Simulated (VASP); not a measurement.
# Ti2C (P1) in VASP: single point with PBEsol

Aim: the single point of Ti2C with PBEsol.

Program: VASP 6.6.1. These are calculated values, not measurements. Logs are shortened: lines on timing, memory, paths and dates and some standing lists are left out, and cuts for length are marked.

### Step 1. The cell of the first run

The typed cell holds 3 atoms: a = 5.132 Å, b = 5.132 Å, c = 5.132 Å, α = 34.94°, β = 34.94°, γ = 34.94°.

### Step 2. Single point, PBEsol (atoms moved at random)

Contents of INCAR:

```
PREC = Accurate
ENCUT = 520
EDIFF = 1E-7
ISMEAR = -1
SIGMA = 0.05
LREAL = False
LASPH = True
NELM = 100
ALGO = Normal
ISIF = 2
LWAVE = False
LCHARG = False
GGA = PS
NBANDS = 21
```

Contents of KPOINTS:

```
Automatic mesh
0
Gamma
  10 10 10
```

Contents of POSCAR:

```
Ti2C
1.0
    1.5406981810      0.8895225095      4.8137698526
   -1.5406981810      0.8895225095      4.8137698526
    0.0000000000     -1.7790450191      4.8137698526
Ti C
2 1
Direct
    0.7505540000      0.7464080000      0.7676750000
    0.2610170000      0.2491110000      0.2280050000
    0.5074300000      0.5029880000      0.4957780000
```

Potentials or basis: VASP PAW PBE potentials, release 64 (Ti_sv, C).

On the command line:

```sh
$ cat potpaw_PBE.64/Ti_sv/POTCAR potpaw_PBE.64/C/POTCAR > POTCAR
$ mpirun -np 1 vasp_std > vasp.out
```

OUTCAR:

```text
PREC = Accurate
   ENCUT = 520
   EDIFF = 1E-7
   ISMEAR = -1
   LREAL = False
   LASPH = True
   NELM = 100
   ISIF = 2
   GGA = PS

 ion  position               nearest neighbor table
   1  0.751  0.746  0.768-   3 2.08   3 2.15   3 2.15   2 2.86   2 2.87
   2  0.261  0.249  0.228-   3 2.07   3 2.11   3 2.12   1 2.86   1 2.87
   3  0.507  0.503  0.496-   2 2.07   1 2.08   2 2.11   2 2.12   1 2.15   1 2.15

  LATTYP: Found a trigonal (rhomboedric) cell.
 ALAT       =     5.1319958470
 COS(alpha) =     0.8197428323

  Lattice vectors:

 A1 = (   1.5406981810,   0.8895225095,   4.8137698526)
 A2 = (  -1.5406981810,   0.8895225095,   4.8137698526)
 A3 = (   0.0000000000,  -1.7790450191,   4.8137698526)

Analysis of symmetry for initial positions (statically):
=====================================================================
 Subroutine PRICEL returns:
 Original cell was already a primitive cell.

 Routine SETGRP: Setting up the symmetry group for a
 trigonal (rhombohedral) supercell.

 Subroutine GETGRP returns: Found  1 space group operations
 (whereof  1 operations were pure point group operations)
 out of a pool of 12 trial point group operations.

The static configuration has the point symmetry C_1 .

Analysis of symmetry for dynamics (positions and initial velocities):
=====================================================================
 Subroutine PRICEL returns:
 Original cell was already a primitive cell.

 Routine SETGRP: Setting up the symmetry group for a
 trigonal (rhombohedral) supercell.

 Subroutine GETGRP returns: Found  1 space group operations
 (whereof  1 operations were pure point group operations)
 out of a pool of 12 trial point group operations.

The dynamic configuration has the point symmetry C_1 .

 Subroutine INISYM returns: Found  1 space group operations
 (whereof  1 operations are pure point group operations),
 and found     1 'primitive' translations

----------------------------------------------------------------------------------------

                                     Primitive cell

  volume of cell :      39.5832

  direct lattice vectors                    reciprocal lattice vectors
     1.540698181  0.889522510  4.813769853     0.324528195  0.187366441  0.069245798
    -1.540698181  0.889522510  4.813769853    -0.324528195  0.187366441  0.069245798
     0.000000000 -1.779045019  4.813769853     0.000000000 -0.374732882  0.069245798

  length of vectors
     5.131995847  5.131995847  5.131995847     0.381077044  0.381077044  0.381077044

  position of ions in fractional coordinates (direct lattice)
     0.750554000  0.746408000  0.767675000
     0.261017000  0.249111000  0.228005000
     0.507430000  0.502988000  0.495778000

  ion indices of the primitive-cell ions
   primitive index   ion index
                 1           1
                 2           2
                 3           3

----------------------------------------------------------------------------------------

 KPOINTS: Automatic mesh

Automatic generation of k-mesh.
 Grid dimensions read from file:
 generate k-points for:   10   10   10

 Generating k-lattice:

  Cartesian coordinates                     Fractional coordinates (reciprocal lattice)
     0.032452820  0.018736644  0.006924580     0.100000000 -0.000000000 -0.000000000
    -0.032452820  0.018736644  0.006924580    -0.000000000  0.100000000 -0.000000000
     0.000000000 -0.037473288  0.006924580     0.000000000  0.000000000  0.100000000

  Length of vectors
     0.038107704  0.038107704  0.038107704

  Shift w.r.t. Gamma in fractional coordinates (k-lattice)
     0.000000000  0.000000000  0.000000000

 Subroutine IBZKPT returns following result:
 ===========================================

 Found    504 irreducible k-points:

 Following reciprocal coordinates:
            Coordinates               Weight
  0.000000  0.000000  0.000000      1.000000
  0.100000  0.000000 -0.000000      2.000000
  0.000000  0.100000 -0.000000      2.000000
  0.000000  0.000000  0.100000      2.000000
  0.200000  0.000000 -0.000000      2.000000
  0.000000  0.200000 -0.000000      2.000000
[... 16 lines left out ...]
 -0.100000 -0.200000  0.000000      2.000000
  0.100000  0.000000  0.200000      2.000000
 [... further k-points ...]
   k-points           NKPTS =    504   k-points in BZ     NKDIM =    504   number of bands    NBANDS=     21
   number of dos      NEDOS =    301   number of ions     NIONS =      3
   total plane-waves  NPLWV =  64000
   dimension x,y,z NGX =    40 NGY =   40 NGZ =   40
   dimension x,y,z NGXF=    80 NGYF=   80 NGZF=   80
   ions per type =               2   1
   NGX,Y,Z   is equivalent  to a cutoff of  12.96, 12.96, 12.96 a.u.
   NGXF,Y,Z  is equivalent  to a cutoff of  25.92, 25.92, 25.92 a.u.
 SYSTEM =  unknown system
   PREC   = accura    normal or accurate (medium, high low for compatibility)
   ISTART =      0    job   : 0-new  1-cont  2-samecut
   ICHARG =      2    charge: 1-file 2-atom 10-const
   ISPIN  =      1    spin polarized calculation?
   LNONCOLLINEAR =      F non collinear calculations
   LSORBIT =      F    spin-orbit coupling
   LASPH  =      T    aspherical Exc in radial PAW
   ENCUT  =  520.0 eV  38.22 Ry    6.18 a.u.   9.54  9.54  9.54*2*pi/ulx,y,z
   NELM   =    100;   NELMIN=  2; NELMDL= -5     # of ELM steps
   EDIFF  = 0.1E-06   stopping-criterion for ELM
   LREAL  =      F    real-space projection
   EDIFFG = 0.1E-05   stopping-criterion for IOM
   NSW    =      0    number of steps for IOM
   IBRION =     -1    ionic relax: 0-MD 1-quasi-New 2-CG
   NFREE  =      0    steps in history (QN), initial steepest desc. (CG)
   ISIF   =      2    stress and relaxation
   ISYM   =      2    0-nonsym 1-usesym 2-fastsym
   POTIM  = 0.5000    time-step for ionic-motion
   TEBEG  =    0.0;   TEEND  =   0.0 temperature during run
   PSTRESS=    0.0 pullay stress
   NELECT =      28.0000    total number of electrons
   NUPDOWN=      -1.0000    fix difference up-down
   EMIN   =  10.00;   EMAX   =-10.00  energy-range for DOS
   EFERMI =   0.00;   METHOD = LEGACY
   ISMEAR =    -1;   SIGMA  =   0.05  broadening in eV -4-tet -1-fermi 0-gaus
   EFERMI_NEDOS =   21; number of points for ismear=-14 and -15
   IALGO  =     38    algorithm
   IMIX   =      4    mixing-type and parameters
     AMIX     =   0.40;   BMIX     =  1.00
     AMIX_MAG =   1.60;   BMIX_MAG =  1.00
  volume/ion in A,a.u.               =      13.19        89.04
  Fermi-wavevector in a.u.,A,eV,Ry     =   1.458670  2.756487 28.949376  2.127719
  Thomas-Fermi vector in A             =   2.575328
   LORBIT       =      0    0 simple, 1 ext, 2 COOP (PROOUT), +10 PAW based schemes
   GGA     = PS    functional components
   LHFCALC =     F    Hartree Fock is set to
   AEXX    =    0.0000 exact exchange contribution
   IVDW    =     0    specifies the selected vdW correction
   LEPSILON=     F    determine dielectric tensor
   LRPA    =     F    only Hartree local field effects (RPA)
 non-spin polarized calculation
  energy-cutoff  :      520.00
  volume of cell :       39.58
 maximum number of plane-waves:      1079
 NGX is ok and might be reduce to    40
   NGX = 19   NGY = 19   NGZ = 19

 number of electron      28.0000003 magnetization

 Free energy of the ion-electron system (eV)
  ---------------------------------------------------
  ext. energy  EPLUGINS =         0.00000000
  ---------------------------------------------------
  free energy    TOTEN  =       -28.39058622 eV

  energy without entropy =      -28.37346664  energy(sigma->0) =      -28.38202643

 E-fermi :   8.2493     XC(G=0): -11.9665

 val. band max:        8.2482806424   @ k =  -0.3000  -0.4000   0.3000
 cond. band min:       8.2549489448   @ k =  -0.4000   0.1000  -0.1000
 fundamental gap:      0.0066683024
 Fermi energy:         8.2493091315

 k-point     1 :       0.0000    0.0000    0.0000
  band No.  band energies     occupation
      1     -48.2628      2.00000
      2     -48.1550      2.00000
      3     -24.9420      2.00000
      4     -24.4320      2.00000
      5     -24.4041      2.00000
      6     -24.3726      2.00000
[... 13 lines left out ...]
     20      11.3392      0.00000
     21      12.3254      0.00000

 k-point     2 :       0.1000    0.0000   -0.0000
  band No.  band energies     occupation
      1     -48.2562      2.00000
      2     -48.1532      2.00000
      3     -24.9249      2.00000
      4     -24.4633      2.00000
      5     -24.4149      2.00000
      6     -24.3838      2.00000
[... 13 lines left out ...]
     20      11.3923      0.00000
     21      12.4836      0.00000

 k-point     3 :       0.0000    0.1000   -0.0000
  band No.  band energies     occupation
      1     -48.2562      2.00000
      2     -48.1532      2.00000
      3     -24.9248      2.00000
      4     -24.4613      2.00000
      5     -24.4169      2.00000
      6     -24.3810      2.00000
[... 13 lines left out ...]
     20      11.3795      0.00000
     21      12.4889      0.00000

 k-point     4 :       0.0000    0.0000    0.1000
  band No.  band energies     occupation
      1     -48.2564      2.00000
      2     -48.1530      2.00000
      3     -24.9250      2.00000
      4     -24.4412      2.00000
      5     -24.4369      2.00000
      6     -24.3819      2.00000
[... 13 lines left out ...]
     20      11.2999      0.00000
     21      12.5232      0.00000

 k-point     5 :       0.2000    0.0000   -0.0000
  band No.  band energies     occupation
      1     -48.2384      2.00000
      2     -48.1490      2.00000
      3     -24.8777      2.00000
      4     -24.5463      2.00000
      5     -24.4627      2.00000
      6     -24.4352      2.00000
[... 13 lines left out ...]
     20      11.5963      0.00000
     21      12.8855      0.00000

 k-point     6 :       0.0000    0.2000   -0.0000
  band No.  band energies     occupation
      1     -48.2384      2.00000
      2     -48.1489      2.00000
      3     -24.8774      2.00000
      4     -24.5435      2.00000
      5     -24.4615      2.00000
      6     -24.4377      2.00000
[... 13 lines left out ...]
     20      11.5686      0.00000
     21      12.8983      0.00000

 k-point     7 :       0.0000    0.0000    0.2000
  band No.  band energies     occupation
      1     -48.2390      2.00000
      2     -48.1482      2.00000
      3     -24.8777      2.00000
      4     -24.5257      2.00000
      5     -24.4589      2.00000
      6     -24.4524      2.00000
[... 13 lines left out ...]
     20      11.3934      0.00000
     21      12.9770      0.00000
[... 291 lines left out ...]
      1     -48.2433      2.00000
      2     -48.1508      2.00000
      3     -24.8870      2.00000
      4     -24.5044      2.00000
      5     -24.4675      2.00000
      6     -24.4296      2.00000
[... 13 lines left out ...]
     20      11.5919      0.00000
     21      12.7313      0.00000

 k-point    21 :      -0.2000    0.0000   -0.1000
  band No.  band energies     occupation
      1     -48.2429      2.00000
      2     -48.1513      2.00000
      3     -24.8887      2.00000
      4     -24.5189      2.00000
      5     -24.4632      2.00000
      6     -24.4134      2.00000
[... 13 lines left out ...]
     20      11.6120      0.00000
     21      12.7309      0.00000

 k-point    22 :      -0.0000    0.2000    0.1000
  band No.  band energies     occupation
      1     -48.2429      2.00000
      2     -48.1513      2.00000
      3     -24.8887      2.00000
      4     -24.5188      2.00000
      5     -24.4621      2.00000
      6     -24.4123      2.00000
[... 13 lines left out ...]
     20      11.5996      0.00000
     21      12.7386      0.00000

 k-point    23 :      -0.1000   -0.2000    0.0000
  band No.  band energies     occupation
      1     -48.2433      2.00000
      2     -48.1508      2.00000
      3     -24.8869      2.00000
      4     -24.5001      2.00000
      5     -24.4683      2.00000
      6     -24.4317      2.00000
[... 13 lines left out ...]
     20      11.5730      0.00000
     21      12.7359      0.00000

 k-point    24 :       0.1000    0.0000    0.2000
  band No.  band energies     occupation
      1     -48.2434      2.00000
      2     -48.1507      2.00000
      3     -24.8889      2.00000
      4     -24.4966      2.00000
      5     -24.4662      2.00000
      6     -24.4242      2.00000
[... 13 lines left out ...]
     20      11.4806      0.00000
     21      12.7718      0.00000

 [... further k-points ...]

------------------------ aborting loop because EDIFF is reached ----------------------------------------

  FORCE on cell =-STRESS in cart. coord.  units (eV):
  Direction    XX          YY          ZZ          XY          YZ          ZX
  --------------------------------------------------------------------------------------
  -------------------------------------------------------------------------------------
  Total       -1.4632214     -0.8040482     -0.9399012     -0.0460054     -0.8919659     -0.1305975
  in kB      -59.2256079    -32.5447974    -38.0436071     -1.8621226    -36.1033698     -5.2860881
  external PRESSURE =     -43.2713375 kB  Pullay stress =       0.0000000 kB

 VOLUME and BASIS-vectors are now :
 -----------------------------------------------------------------------------
  energy-cutoff  :      520.00
  volume of cell :       39.58
      direct lattice vectors                 reciprocal lattice vectors
     1.540698181  0.889522510  4.813769853     0.324528195  0.187366441  0.069245798
    -1.540698181  0.889522510  4.813769853    -0.324528195  0.187366441  0.069245798
     0.000000000 -1.779045019  4.813769853     0.000000000 -0.374732882  0.069245798

 POSITION                                       TOTAL-FORCE (eV/Angst)
 -----------------------------------------------------------------------------------
      0.00639     -0.03415     10.90144         0.027569      0.573213      0.280130
      0.01834      0.04814      3.55320        -0.113660     -0.439457     -0.023567
      0.00684      0.01678      7.25048         0.086090     -0.133756     -0.256563
 -----------------------------------------------------------------------------------
    total drift:                                0.000025      0.000009     -0.000115

  FREE ENERGIE OF THE ION-ELECTRON SYSTEM (eV)
  ---------------------------------------------------
  free  energy   TOTEN  =       -28.3905862172 eV

  energy  without entropy=      -28.3734666441  energy(sigma->0) =      -28.38202643
```

It took 11 min on 1 thread of Intel Xeon Platinum 8488C (Sapphire Rapids), shared host; peak memory 0.52 GiB.

Results:

```
Free energy            : -28.3906 eV
Pressure               : -4.3 GPa
Largest force          : 0.639 eV/Å
Band gap on the k mesh : zero (bands 14 and 15 overlap by 0.84 eV)
```

Forces in eV/Å, atoms in the order of the input:
```
Ti   0.028  0.573  0.280
Ti  -0.114 -0.439 -0.024
C    0.086 -0.134 -0.257
```

Stress tensor (GPa, compression positive):
```
-5.92 -0.19 -0.53
-0.19 -3.25 -3.61
-0.53 -3.61 -3.80
```

Caveat: the cell differs from its parent crystal (atoms moved at random); the cell stands under tension; the PAW data sets were made with another functional, which shifts forces and pressure a little.
